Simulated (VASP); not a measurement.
# TaN: single point with LDA

The system is TaN.

```
CELL_PARAMETERS angstrom
0.00000 2.14017 2.14017
2.14017 0.00000 2.14017
2.14017 2.14017 0.00000
ATOMIC_POSITIONS crystal
Ta 0.50000 0.50000 0.50000
N 0.00000 0.00000 0.00000
```

- Program: VASP 6.6.1
- Task: single point
- Functional: LDA
- Potentials or basis: VASP PAW LDA potentials, release 64 (Ta_pv, N)
- Cutoff: 600 eV
- k mesh: 16 × 16 × 16
- Occupations: fermi-dirac, width 0.15 eV
- Spin: no spin polarisation

| Quantity | Value |
| --- | --- |
| Pressure | 22.4 GPa |
| Band gap on the k mesh | zero (bands 8 and 9 overlap by 4.51 eV) |

Levels at points of the mesh, in eV from the Fermi level:
```tsv
k point	band 4	band 5	band 6	band 7	band 8	band 9	band 10	band 11	band 12	band 13
(0.00, 0.00, 0.00)	-19.27	-3.99	-3.99	-3.99	-2.36	-2.36	-2.36	0.03	0.03	2.48
(0.50, 0.00, 0.00)	-15.63	-11.01	-8.17	-8.17	2.15	2.15	2.27	4.24	8.41	8.41
(0.50, 0.50, 0.00)	-18.00	-6.66	-6.05	-4.74	-4.74	2.34	4.02	4.02	5.55	7.78
```

Wall time 46 s on 1 thread of Intel Xeon 8481C (shared host), peak memory 0.17 GiB.

Caveat: the cell stands under pressure; spin-orbit coupling is left out, which moves the levels of the heavy elements.
